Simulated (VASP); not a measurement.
# SiO2 (P4_12_12) in VASP: notebook, part 2 of 2

VASP 6.6.1.

## Step 3: Electric field gradients, PBEsol

File INCAR:

```
SYSTEM = SiO2
  ALGO = Normal
  EDIFF = 1E-8
  ENCUT = 520
  GGA = PS
  ISIF = 2
  ISMEAR = -1
  LASPH = .TRUE.
  LCHARG = .FALSE.
  LEFG = .TRUE.
  LREAL = .FALSE.
  LWAVE = .FALSE.
  NBANDS = 44
  NELM = 100
  PREC = Accurate
  SIGMA = 0.02
```

File KPOINTS:

```
k-points
0
G
  6 6 5
  0 0 0
```

File POSCAR:

```
SiO2
1.0
    4.9727000000      0.0000000000      0.0000000000
    0.0000000000      4.9727000000      0.0000000000
    0.0000000000      0.0000000000      6.9257000000
Si O
4 8
Direct
    0.3054898824      0.3054898824      0.0000000000
    0.1945101176      0.8054898824      0.2500000000
    0.6945101176      0.6945101176      0.5000000000
    0.8054898824      0.1945101176      0.7500000000
    0.2364502689      0.1166507237      0.1851608675
    0.3833492763      0.7364502689      0.4351608675
    0.7635497311      0.8833492763      0.6851608675
    0.6166507237      0.2635497311      0.9351608675
    0.7364502689      0.3833492763      0.5648391325
    0.8833492763      0.7635497311      0.3148391325
    0.2635497311      0.6166507237      0.0648391325
    0.1166507237      0.2364502689      0.8148391325
```

Potentials or basis: VASP PAW PBE potentials, release 64 (Si, O).

Launch:

```sh
$ cat potpaw_PBE.64/Si/POTCAR potpaw_PBE.64/O/POTCAR > POTCAR
$ mpirun -np 1 vasp_std > vasp.out
```

OUTCAR:

```text
SYSTEM = SiO2
   EDIFF = 1E-8
   ENCUT = 520
   GGA = PS
   ISIF = 2
   ISMEAR = -1
   LASPH = .TRUE.
   LREAL = .FALSE.
   NELM = 100
   PREC = Accurate

 ion  position               nearest neighbor table
   1  0.305  0.305  0.000-   8 1.62  11 1.62   5 1.63  12 1.63   2 3.08   4 3.08   2 3.08   4 3.08

   2  0.195  0.805  0.250-   5 1.62  10 1.62   6 1.63  11 1.63   1 3.08   3 3.08   1 3.08   3 3.08

   3  0.695  0.695  0.500-   6 1.62   9 1.62   7 1.63  10 1.63   2 3.08   4 3.08   4 3.08   2 3.08

   4  0.805  0.195  0.750-   7 1.62  12 1.62   9 1.63   8 1.63   1 3.08   3 3.08   3 3.08   1 3.08

   5  0.236  0.117  0.185-   2 1.62   1 1.63
   6  0.383  0.736  0.435-   3 1.62   2 1.63
   7  0.764  0.883  0.685-   4 1.62   3 1.63
   8  0.617  0.264  0.935-   1 1.62   4 1.63
   9  0.736  0.383  0.565-   3 1.62   4 1.63
  10  0.883  0.764  0.315-   2 1.62   3 1.63
  11  0.264  0.617  0.065-   1 1.62   2 1.63
  12  0.117  0.236  0.815-   4 1.62   1 1.63

  LATTYP: Found a simple tetragonal cell.
 ALAT       =     4.9727000000
 C/A-ratio  =     1.3927443843

  Lattice vectors:

 A1 = (   4.9727000000,   0.0000000000,   0.0000000000)
 A2 = (   0.0000000000,   4.9727000000,   0.0000000000)
 A3 = (   0.0000000000,   0.0000000000,   6.9257000000)

Analysis of symmetry for initial positions (statically):
=====================================================================
 Subroutine PRICEL returns:
 Original cell was already a primitive cell.

 Routine SETGRP: Setting up the symmetry group for a
 simple tetragonal supercell.

 Subroutine GETGRP returns: Found  8 space group operations
 (whereof  2 operations were pure point group operations)
 out of a pool of 16 trial point group operations.

The static configuration has the point symmetry C_2 .
 The point group associated with its full space group is D_4 .
[... 1345 lines left out ...]
      1.90628      3.66215      3.01379         0.039246      0.022565     -0.086038
      3.79690      4.39263      4.74522        -0.022565      0.039246     -0.086038
      3.06642      1.31055      6.47664        -0.039246     -0.022565     -0.086038
      3.66215      1.90628      3.91191         0.022565      0.039246      0.086038
      4.39263      3.79690      2.18048         0.039246     -0.022565      0.086038
      1.31055      3.06642      0.44906        -0.022565     -0.039246      0.086038
      0.58007      1.17580      5.64333        -0.039246      0.022565      0.086038
 -----------------------------------------------------------------------------------
    total drift:                               -0.000000      0.000000      0.000000

  FREE ENERGIE OF THE ION-ELECTRON SYSTEM (eV)
  ---------------------------------------------------
  free  energy   TOTEN  =       -98.6692117276 eV

  energy  without entropy=      -98.6692117276  energy(sigma->0) =      -98.66921173

 Electric field gradients (V/A^2)
---------------------------------------------------------------------
 ion       V_xx      V_yy      V_zz      V_xy      V_xz      V_yz
---------------------------------------------------------------------
   1      -0.048    -0.048     0.097     0.370     2.808    -2.808
   2      -0.048    -0.048     0.097    -0.370     2.808     2.808
   3      -0.048    -0.048     0.097     0.370    -2.808     2.808
   4      -0.048    -0.048     0.097    -0.370    -2.808    -2.808
   5     -48.322    44.084     4.239    19.755   -15.402   -56.313
   6      44.084   -48.322     4.239   -19.755    56.313   -15.402
   7     -48.322    44.084     4.239    19.755    15.402    56.313
   8      44.084   -48.322     4.239   -19.755   -56.313    15.402
   9     -48.322    44.084     4.239   -19.755    15.402   -56.313
  10      44.084   -48.322     4.239    19.755   -56.313   -15.402
  11     -48.322    44.084     4.239   -19.755   -15.402    56.313
  12      44.084   -48.322     4.239    19.755    56.313    15.402
---------------------------------------------------------------------

 Electric field gradients after diagonalization (V/A^2)
 (convention: |V_zz| > |V_xx| > |V_yy|)
----------------------------------------------------------------------
 ion       V_xx      V_yy      V_zz     asymmetry (V_yy - V_xx)/ V_zz
----------------------------------------------------------------------
   1       3.818     0.322    -4.140       0.844
   2       3.818     0.322    -4.140       0.844
   3       3.818     0.322    -4.140       0.844
   4       3.818     0.322    -4.140       0.844
   5     -52.976   -35.496    88.472       0.198
   6     -52.976   -35.496    88.472       0.198
   7     -52.976   -35.496    88.472       0.198
   8     -52.976   -35.496    88.472       0.198
   9     -52.976   -35.496    88.472       0.198
  10     -52.976   -35.496    88.472       0.198
  11     -52.976   -35.496    88.472       0.198
  12     -52.976   -35.496    88.472       0.198
----------------------------------------------------------------------

           NMR quadrupolar parameters

 Cq : quadrupolar parameter    Cq=e*Q*V_zz/h
 eta: asymmetry parameters     (V_yy - V_xx)/ V_zz
 Q  : nuclear electric quadrupole moment in mb (millibarn)
----------------------------------------------------------------------
 ion       Cq(MHz)       eta       Q (mb)
----------------------------------------------------------------------
   1      -0.010       0.844       1.000
   2      -0.010       0.844       1.000
   3      -0.010       0.844       1.000
   4      -0.010       0.844       1.000
   5       0.214       0.198       1.000
   6       0.214       0.198       1.000
   7       0.214       0.198       1.000
   8       0.214       0.198       1.000
   9       0.214       0.198       1.000
  10       0.214       0.198       1.000
  11       0.214       0.198       1.000
  12       0.214       0.198       1.000
----------------------------------------------------------------------
```

OSZICAR:

```text
N       E                     dE             d eps       ncg     rms          rms(c)
DAV:   1     0.395404229722E+03    0.39540E+03   -0.32864E+04  2640   0.133E+03
DAV:   2    -0.797647321756E+02   -0.47517E+03   -0.46016E+03  3356   0.309E+02
DAV:   3    -0.109872919869E+03   -0.30108E+02   -0.29958E+02  3264   0.830E+01
DAV:   4    -0.110269065381E+03   -0.39615E+00   -0.39540E+00  3304   0.104E+01
DAV:   5    -0.110276207207E+03   -0.71418E-02   -0.71361E-02  3252   0.137E+00    0.281E+01
DAV:   6    -0.987698284838E+02    0.11506E+02   -0.44050E+01  3104   0.303E+01    0.138E+01
DAV:   7    -0.986962166594E+02    0.73612E-01   -0.12549E+00  3068   0.475E+00    0.504E+00
DAV:   8    -0.986575269818E+02    0.38690E-01   -0.60895E-02  3280   0.158E+00    0.185E+00
DAV:   9    -0.986657660945E+02   -0.82391E-02   -0.28030E-02  2884   0.104E+00    0.370E-01
DAV:  10    -0.986691565467E+02   -0.33905E-02   -0.56649E-03  3172   0.335E-01    0.120E-01
DAV:  11    -0.986691873436E+02   -0.30797E-04   -0.15696E-03  3248   0.199E-01    0.280E-02
DAV:  12    -0.986692022065E+02   -0.14863E-04   -0.47195E-05  3108   0.346E-02    0.239E-02
DAV:  13    -0.986692108596E+02   -0.86531E-05   -0.35085E-05  3024   0.273E-02    0.430E-03
DAV:  14    -0.986692117186E+02   -0.85892E-06   -0.12874E-06  3288   0.579E-03    0.103E-03
DAV:  15    -0.986692117276E+02   -0.90640E-08   -0.64544E-08  2984   0.117E-03
   1 F= -.98669212E+02 E0= -.98669212E+02  d E =-.161629E-10
```

stdout:

```text
POSCAR found type information on POSCAR SiO
 POSCAR found :  2 types and      12 ions
 scaLAPACK will be used
 -----------------------------------------------------------------------------
|                                                                             |
|                                                                             |
|     You enforced a specific xc type in the INCAR file but a different       |
|     I HOPE YOU KNOW WHAT YOU ARE DOING!                                     |
|                                                                             |
 -----------------------------------------------------------------------------

 LDA part: xc-table for (Slater+PW92), standard interpolation
 POSCAR, INCAR and KPOINTS ok, starting setup
 FFT: planning ... GRIDC
 FFT: planning ... GRID_SOFT
 FFT: planning ... GRID
 WAVECAR not read
 entering main loop
ion   1

ion   2

ion   3
[... 86 lines left out ...]
     0.0000293   -16.1439986   -12.4016226    -3.0383917   -45.9390002   -37.3050594
     0.0000403   -16.1439957   -12.4016203    -3.0383912   -45.9389918   -37.3050525
     0.0000555   -16.1439906   -12.4016164    -3.0383902   -45.9389774   -37.3050408
     0.0000765   -16.1439821   -12.4016098    -3.0383887   -45.9389532   -37.3050212
```

Wall time 4.7 min (1 thread of Intel Xeon 6975P-C (Granite Rapids), shared host); peak memory 0.36 GiB.

Results:

```
Free energy                             : -98.6692 eV
Pressure                                : -0.6 GPa
Largest force                           : 0.097 eV/Å
Band gap on the k mesh                  : 5.56 eV
Largest electric field gradient by atom : Si -4.1; O +88.5 V/Å²
```

Forces in eV/Å, atoms in the order of the input:
```
Si  -0.008 -0.008  0.000
Si   0.008 -0.008  0.000
Si   0.008  0.008  0.000
Si  -0.008  0.008  0.000
O    0.023 -0.039 -0.086
O    0.039  0.023 -0.086
O   -0.023  0.039 -0.086
O   -0.039 -0.023 -0.086
O    0.023  0.039  0.086
O    0.039 -0.023  0.086
O   -0.023 -0.039  0.086
O   -0.039  0.023  0.086
```

Electric field gradients, principal values (V/Å²):
```
atom    least   middle  greatest (by size)
1 Si    0.322    3.818              -4.140
2 Si    0.322    3.818              -4.140
3 Si    0.322    3.818              -4.140
4 Si    0.322    3.818              -4.140
 5 O  -35.496  -52.976              88.472
 6 O  -35.496  -52.976              88.472
 7 O  -35.496  -52.976              88.472
 8 O  -35.496  -52.976              88.472
 9 O  -35.496  -52.976              88.472
10 O  -35.496  -52.976              88.472
11 O  -35.496  -52.976              88.472
12 O  -35.496  -52.976              88.472
```

Caveat: without QUAD_EFG the Cq values of the log hold for a quadrupole moment of 1 mb, not for the nuclei; the PAW data sets were made with another functional, which shifts forces and pressure a little. A k mesh can miss the band edges.
